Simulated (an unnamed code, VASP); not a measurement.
**GePt in VASP and in the unnamed code**

```
Ge Pt
1.0
     5.71900    0.00000    0.00000
     0.00000    3.69700    0.00000
     0.00000    0.00000    6.08400
Ge Pt
4 4
Cartesian
  1.0580 0.9243 3.5896
  1.8015 2.7728 0.5476
  3.9175 0.9243 5.5364
  4.6610 2.7728 2.4944
  5.7161 0.9243 1.1608
  2.8624 2.7728 4.2028
  2.8566 0.9243 1.8812
  0.0029 2.7728 4.9232
```

Alike in both runs: task single point; functional r2SCAN; k mesh 6 × 10 × 6; occupations gaussian, width 0.05 eV; no spin polarisation.

|  | VASP | unnamed code |
| --- | --- | --- |
| version | VASP 6.6.1 | unnamed code |
| potentials or method | VASP PAW PBE potentials, release 64 (Ge_d, Pt) | scalar-relativistic, plane waves, PAW |
| plane-wave cutoff (eV) | 520 | 500 |
| valence electrons in the cell | 96 | 128 |

```csv
,VASP,unnamed code,unnamed code less VASP
gap on the k mesh at the Fermi level (eV),none,none,-
pressure (GPa),3.6,3.4,-0.18
"traceless stress, the component that is largest in VASP (GPa)",-0.25,-0.23,+0.027
rms of the force components (eV/Å),0.064,0.065,+0.0013
```

VASP's potentials were made for PBE, not for r2SCAN. Atom by atom the forces differ by 0.006 eV/Å (rms over components). A gap of «none» marks a metal or a gap that the smearing closes. VASP's potentials hold 96 valence electrons a cell and the unnamed code's 128, so a difference there can come from the potentials and not from the codes.

Neither program's run includes spin-orbit coupling.

How long it took:

|  | VASP | unnamed code |
| --- | --- | --- |
| wall time | not given | 191 s |
| run on | 4 cores (one MPI rank each) | 2 threads |
| processor | virtual AMD Turin | Arm Neoverse N1 |
| launch command | `mpirun -np 4 vasp_std > vasp.out` | `dft run input.yaml --threads 2 --pin off --max-ram 4096MiB --backend cpu --events-out ev --progress --plain --runs-dir out` |

Each run was timed once on a shared host, so it is rough. A time includes anything else that the run computed. The unnamed code was a development build. These times show the scale of the cost.
